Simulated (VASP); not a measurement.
# AgBr2 (P-4m2) in VASP: single point with PBE

Aim: the single point of AgBr2 with PBE.

Everything below comes from runs of VASP 6.6.1. Logs are shortened: lines on timing, memory, paths and dates and some standing lists are left out, and cuts for length are marked.

## 1. The cell of the first run

Symmetry: P-4m2, No. 115, tetragonal system. The conventional cell has a = 4.114 Å, b = 4.114 Å, c = 6.461 Å, α = 90.00°, β = 90.00°, γ = 90.00°. Within 3.6 Å of Ag (site symmetry -4m2) lie 4 Br at 2.71 Å. Br (site symmetry 2mm) has 2 Ag at 2.71 Å within 3.6 Å.

## 2. Single point, PBE (I replaced by Br, lengths x 0.946, strained)

File INCAR:

```
SYSTEM = AgBr2
  PREC = Accurate
  ENCUT = 500
  EDIFF = 1E-6
  ISMEAR = 0
  SIGMA = 0.1
  LREAL = .FALSE.
  LASPH = .TRUE.
  NELM = 120
  ALGO = Normal
  ISIF = 2
  LWAVE = .FALSE.
  LCHARG = .FALSE.
  GGA = PE
  NBANDS = 20
  GGA_COMPAT = .FALSE.
```

File KPOINTS:

```
regular mesh
0
G
  4 4 4
  0 0 0
```

File POSCAR:

```
AgBr2
1.0
    4.1142475728      0.0000000000      0.0000000000
    0.0000000000      4.1142475728      0.0000000000
    0.0000000000      0.0000000000      6.4612489107
Ag Br
1 2
Direct
    0.0000000000      0.0000000000      0.5000000000
    0.5000000000      0.0000000000      0.7719801570
    0.0000000000      0.5000000000      0.2280198430
```

Potentials or basis: VASP PAW PBE potentials, release 64 (Ag, Br).

Started as:

```sh
$ cat potpaw_PBE.64/Ag/POTCAR potpaw_PBE.64/Br/POTCAR > POTCAR
$ mpirun -np 1 vasp_std > vasp.out
```

OUTCAR:

```text
SYSTEM = AgBr2
   PREC = Accurate
   ENCUT = 500
   EDIFF = 1E-6
   ISMEAR = 0
   LREAL = .FALSE.
   LASPH = .TRUE.
   NELM = 120
   ISIF = 2
   GGA = PE

 ion  position               nearest neighbor table
   1  0.000  0.000  0.500-   2 2.71   3 2.71   3 2.71   2 2.71
   2  0.500  0.000  0.772-   1 2.71   1 2.71
   3  0.000  0.500  0.228-   1 2.71   1 2.71

  LATTYP: Found a simple tetragonal cell.
 ALAT       =     4.1142475728
 C/A-ratio  =     1.5704570025

  Lattice vectors:

 A1 = (   4.1142475728,   0.0000000000,   0.0000000000)
 A2 = (   0.0000000000,   4.1142475728,   0.0000000000)
 A3 = (   0.0000000000,   0.0000000000,   6.4612489107)

Analysis of symmetry for initial positions (statically):
=====================================================================
 Subroutine PRICEL returns:
 Original cell was already a primitive cell.

 Routine SETGRP: Setting up the symmetry group for a
 simple tetragonal supercell.

 Subroutine GETGRP returns: Found  8 space group operations
 (whereof  8 operations were pure point group operations)
 out of a pool of 16 trial point group operations.

The static configuration has the point symmetry D_2d.

Analysis of symmetry for dynamics (positions and initial velocities):
=====================================================================
 Subroutine PRICEL returns:
 Original cell was already a primitive cell.

 Routine SETGRP: Setting up the symmetry group for a
 simple tetragonal supercell.

 Subroutine GETGRP returns: Found  8 space group operations
 (whereof  8 operations were pure point group operations)
 out of a pool of 16 trial point group operations.

The dynamic configuration has the point symmetry D_2d.

 Subroutine INISYM returns: Found  8 space group operations
 (whereof  8 operations are pure point group operations),
 and found     1 'primitive' translations

----------------------------------------------------------------------------------------

                                     Primitive cell

  volume of cell :     109.3698

  direct lattice vectors                    reciprocal lattice vectors
     4.114247573  0.000000000  0.000000000     0.243057809  0.000000000  0.000000000
     0.000000000  4.114247573  0.000000000     0.000000000  0.243057809  0.000000000
     0.000000000  0.000000000  6.461248911     0.000000000  0.000000000  0.154768840

  length of vectors
     4.114247573  4.114247573  6.461248911     0.243057809  0.243057809  0.154768840

  position of ions in fractional coordinates (direct lattice)
     0.000000000  0.000000000  0.500000000
     0.500000000  0.000000000  0.771980157
     0.000000000  0.500000000  0.228019843

  ion indices of the primitive-cell ions
   primitive index   ion index
                 1           1
                 2           2
                 3           3

----------------------------------------------------------------------------------------

 KPOINTS: regular mesh

Automatic generation of k-mesh.
 Grid dimensions read from file:
 generate k-points for:    4    4    4

 Generating k-lattice:

  Cartesian coordinates                     Fractional coordinates (reciprocal lattice)
     0.060764452  0.000000000  0.000000000     0.250000000  0.000000000  0.000000000
     0.000000000  0.060764452  0.000000000     0.000000000  0.250000000  0.000000000
     0.000000000  0.000000000  0.038692210     0.000000000  0.000000000  0.250000000

  Length of vectors
     0.060764452  0.060764452  0.038692210

  Shift w.r.t. Gamma in fractional coordinates (k-lattice)
     0.000000000  0.000000000  0.000000000

 Subroutine IBZKPT returns following result:
 ===========================================

 Found     18 irreducible k-points:

 Following reciprocal coordinates:
            Coordinates               Weight
  0.000000  0.000000  0.000000      1.000000
  0.250000  0.000000  0.000000      4.000000
  0.500000  0.000000  0.000000      2.000000
  0.250000  0.250000  0.000000      4.000000
  0.500000  0.250000  0.000000      4.000000
  0.500000  0.500000  0.000000      1.000000
[... 10 lines left out ...]
  0.500000  0.250000  0.500000      4.000000
  0.500000  0.500000  0.500000      1.000000
   k-points           NKPTS =     18   k-points in BZ     NKDIM =     18   number of bands    NBANDS=     20
   number of dos      NEDOS =    301   number of ions     NIONS =      3
   total plane-waves  NPLWV =  43200
   dimension x,y,z NGX =    30 NGY =   30 NGZ =   48
   dimension x,y,z NGXF=    60 NGYF=   60 NGZF=   96
   ions per type =               1   2
   NGX,Y,Z   is equivalent  to a cutoff of  12.12, 12.12, 12.35 a.u.
   NGXF,Y,Z  is equivalent  to a cutoff of  24.24, 24.24, 24.70 a.u.
 SYSTEM =  AgBr2
   PREC   = accura    normal or accurate (medium, high low for compatibility)
   ISTART =      0    job   : 0-new  1-cont  2-samecut
   ICHARG =      2    charge: 1-file 2-atom 10-const
   ISPIN  =      1    spin polarized calculation?
   LNONCOLLINEAR =      F non collinear calculations
   LSORBIT =      F    spin-orbit coupling
   LASPH  =      T    aspherical Exc in radial PAW
   ENCUT  =  500.0 eV  36.75 Ry    6.06 a.u.   7.50  7.50 11.78*2*pi/ulx,y,z
   NELM   =    120;   NELMIN=  2; NELMDL= -5     # of ELM steps
   EDIFF  = 0.1E-05   stopping-criterion for ELM
   LREAL  =      F    real-space projection
   EDIFFG = 0.1E-04   stopping-criterion for IOM
   NSW    =      0    number of steps for IOM
   IBRION =     -1    ionic relax: 0-MD 1-quasi-New 2-CG
   NFREE  =      0    steps in history (QN), initial steepest desc. (CG)
   ISIF   =      2    stress and relaxation
   ISYM   =      2    0-nonsym 1-usesym 2-fastsym
   POTIM  = 0.5000    time-step for ionic-motion
   TEBEG  =    0.0;   TEEND  =   0.0 temperature during run
   PSTRESS=    0.0 pullay stress
   NELECT =      25.0000    total number of electrons
   NUPDOWN=      -1.0000    fix difference up-down
   EMIN   =  10.00;   EMAX   =-10.00  energy-range for DOS
   EFERMI =   0.00;   METHOD = LEGACY
   ISMEAR =     0;   SIGMA  =   0.10  broadening in eV -4-tet -1-fermi 0-gaus
   EFERMI_NEDOS =   21; number of points for ismear=-14 and -15
   IALGO  =     38    algorithm
   IMIX   =      4    mixing-type and parameters
     AMIX     =   0.40;   BMIX     =  1.00
     AMIX_MAG =   1.60;   BMIX_MAG =  1.00
  volume/ion in A,a.u.               =      36.46       246.02
  Fermi-wavevector in a.u.,A,eV,Ry     =   1.000973  1.891565 13.632318  1.001947
  Thomas-Fermi vector in A             =   2.133365
   LORBIT       =      0    0 simple, 1 ext, 2 COOP (PROOUT), +10 PAW based schemes
   GGA     = PE    functional components
   LHFCALC =     F    Hartree Fock is set to
   AEXX    =    0.0000 exact exchange contribution
   IVDW    =     0    specifies the selected vdW correction
   LEPSILON=     F    determine dielectric tensor
   LRPA    =     F    only Hartree local field effects (RPA)
 non-spin polarized calculation
 Gauss-broadening in eV      SIGMA  =   0.10
  energy-cutoff  :      500.00
  volume of cell :      109.37
 maximum number of plane-waves:      2808
   NGX = 15   NGY = 15   NGZ = 23

 number of electron      25.0000005 magnetization

 Free energy of the ion-electron system (eV)
  ---------------------------------------------------
  ext. energy  EPLUGINS =         0.00000000
  ---------------------------------------------------
  free energy    TOTEN  =        -6.28000599 eV

  energy without entropy =       -6.25070839  energy(sigma->0) =       -6.26535719

 E-fermi :  -0.8629     XC(G=0):  -7.6053

 val. band max:       -0.8931710814   @ k =   0.2500   0.0000   0.2500
 cond. band min:      -0.8435297408   @ k =   0.0000   0.0000   0.0000
 fundamental gap:      0.0496413406
 Fermi energy:        -0.8629345650

 k-point     1 :       0.0000    0.0000    0.0000
  band No.  band energies     occupation
      1     -14.4099      2.00000
      2     -14.1671      2.00000
      3      -4.1114      2.00000
      4      -4.1114      2.00000
      5      -3.9445      2.00000
      6      -3.8762      2.00000
[... 12 lines left out ...]
     19       8.9732      0.00000
     20       9.1967      0.00000

 k-point     2 :       0.2500    0.0000    0.0000
  band No.  band energies     occupation
      1     -14.3304      2.00000
      2     -14.1564      2.00000
      3      -4.2098      2.00000
      4      -4.0858      2.00000
      5      -3.8393      2.00000
      6      -3.5317      2.00000
[... 12 lines left out ...]
     19       8.7580      0.00000
     20       9.4387      0.00000

 k-point     3 :       0.5000    0.0000    0.0000
  band No.  band energies     occupation
      1     -14.2086      2.00000
      2     -14.1861      2.00000
      3      -4.1675      2.00000
      4      -4.0595      2.00000
      5      -3.8795      2.00000
      6      -3.5520      2.00000
[... 12 lines left out ...]
     19       8.8036      0.00000
     20       8.8604      0.00000

 k-point     4 :       0.2500    0.2500    0.0000
  band No.  band energies     occupation
      1     -14.2611      2.00000
      2     -14.1370      2.00000
      3      -4.3035      2.00000
      4      -3.9657      2.00000
      5      -3.7137      2.00000
      6      -3.5005      2.00000
[... 12 lines left out ...]
     19       9.1096      0.00000
     20       9.6117      0.00000

 k-point     5 :       0.5000    0.2500    0.0000
  band No.  band energies     occupation
      1     -14.1594      2.00000
      2     -14.1480      2.00000
      3      -4.3053      2.00000
      4      -3.8250      2.00000
      5      -3.8245      2.00000
      6      -3.5645      2.00000
[... 12 lines left out ...]
     19       9.4665      0.00000
     20      10.3829      0.00000
[... 215 lines left out ...]
      6      -3.7297      2.00000
[... 12 lines left out ...]
     19       9.1364      0.00000
     20       9.6239      0.00000

 k-point    16 :       0.2500    0.2500    0.5000
  band No.  band energies     occupation
      1     -14.2067      2.00000
      2     -14.1916      2.00000
      3      -4.1847      2.00000
      4      -4.0731      2.00000
      5      -3.7807      2.00000
      6      -3.4916      2.00000
[... 12 lines left out ...]
     19       8.9639      0.00000
     20       9.8112      0.00000

 k-point    17 :       0.5000    0.2500    0.5000
  band No.  band energies     occupation
      1     -14.1586      2.00000
      2     -14.1478      2.00000
      3      -4.1564      2.00000
      4      -3.9235      2.00000
      5      -3.7062      2.00000
      6      -3.5936      2.00000
[... 12 lines left out ...]
     19       9.2149      0.00000
     20       9.5657      0.00000

 k-point    18 :       0.5000    0.5000    0.5000
  band No.  band energies     occupation
      1     -14.1090      2.00000
      2     -14.1090      2.00000
      3      -4.1345      2.00000
      4      -3.7468      2.00000
      5      -3.7354      2.00000
      6      -3.6680      2.00000
[... 12 lines left out ...]
     19       8.5335      0.00000
     20       8.5335      0.00000

------------------------ aborting loop because EDIFF is reached ----------------------------------------

  FORCE on cell =-STRESS in cart. coord.  units (eV):
  Direction    XX          YY          ZZ          XY          YZ          ZX
  --------------------------------------------------------------------------------------
  -------------------------------------------------------------------------------------
  Total       -1.5167792     -1.5167792     -1.9255688      0.0000000      0.0000000      0.0000000
  in kB      -22.2195686    -22.2195686    -28.2080012      0.0000000      0.0000000      0.0000000
  external PRESSURE =     -24.2157128 kB  Pullay stress =       0.0000000 kB

 VOLUME and BASIS-vectors are now :
 -----------------------------------------------------------------------------
  energy-cutoff  :      500.00
  volume of cell :      109.37
      direct lattice vectors                 reciprocal lattice vectors
     4.114247573  0.000000000  0.000000000     0.243057809  0.000000000  0.000000000
     0.000000000  4.114247573  0.000000000     0.000000000  0.243057809  0.000000000
     0.000000000  0.000000000  6.461248911     0.000000000  0.000000000  0.154768840

 POSITION                                       TOTAL-FORCE (eV/Angst)
 -----------------------------------------------------------------------------------
      0.00000      0.00000      3.23062        -0.000000      0.000000      0.000000
      2.05712      0.00000      4.98796         0.000000      0.000000     -0.535321
      0.00000      2.05712      1.47329         0.000000      0.000000      0.535321
 -----------------------------------------------------------------------------------
    total drift:                                0.000000      0.000000     -0.000000

  FREE ENERGIE OF THE ION-ELECTRON SYSTEM (eV)
  ---------------------------------------------------
  free  energy   TOTEN  =        -6.2800059911 eV

  energy  without entropy=       -6.2507083945  energy(sigma->0) =       -6.26535719
```

It took 60 s on 1 thread of Intel Xeon 8259CL, shared host; peak memory 0.21 GiB.

Results:

```yaml
Free_energy: -6.2800 eV
Pressure: -2.4 GPa
Largest_force: 0.535 eV/Å
```

Forces on the atoms (eV/Å):
```
Ag   0.000  0.000  0.000
Br   0.000  0.000 -0.535
Br   0.000  0.000  0.535
```

Levels at points of the mesh, in eV from the Fermi level:
```
           k point  band 9  band 10  band 11  band 12  band 13  band 14  band 15  band 16  band 17  band 18
(0.00, 0.00, 0.00)   -0.84    -0.84     0.02     0.28     0.28     3.09     6.14     8.08     9.25     9.25
(0.50, 0.00, 0.00)   -1.55    -0.80    -0.71    -0.17    -0.07     5.03     6.82     7.72     9.01     9.51
(0.50, 0.50, 0.00)   -1.28    -1.01    -0.94    -0.74    -0.74     5.16     5.94     5.94     8.31    10.80
(0.00, 0.00, 0.50)   -0.62    -0.62    -0.56     0.05     0.05     4.29     5.73     8.60     8.71     9.44
(0.50, 0.00, 0.50)   -2.08    -0.33    -0.20    -0.18    -0.04     4.32     6.28     8.43     9.15     9.21
(0.50, 0.50, 0.50)   -1.57    -1.40    -0.86    -0.86    -0.63     5.88     6.92     6.92     9.32     9.38
```

Caveat: the k points lie up to 0.38 Å⁻¹ apart; the cell differs from its parent crystal (I replaced by Br, lengths x 0.946, strained); this functional lacks dispersion, which binds the layers, so the pressure and a relaxed spacing across them are unreliable; an odd number of electrons without spin polarisation forces a metal; a magnetic or distorted state may lie lower.
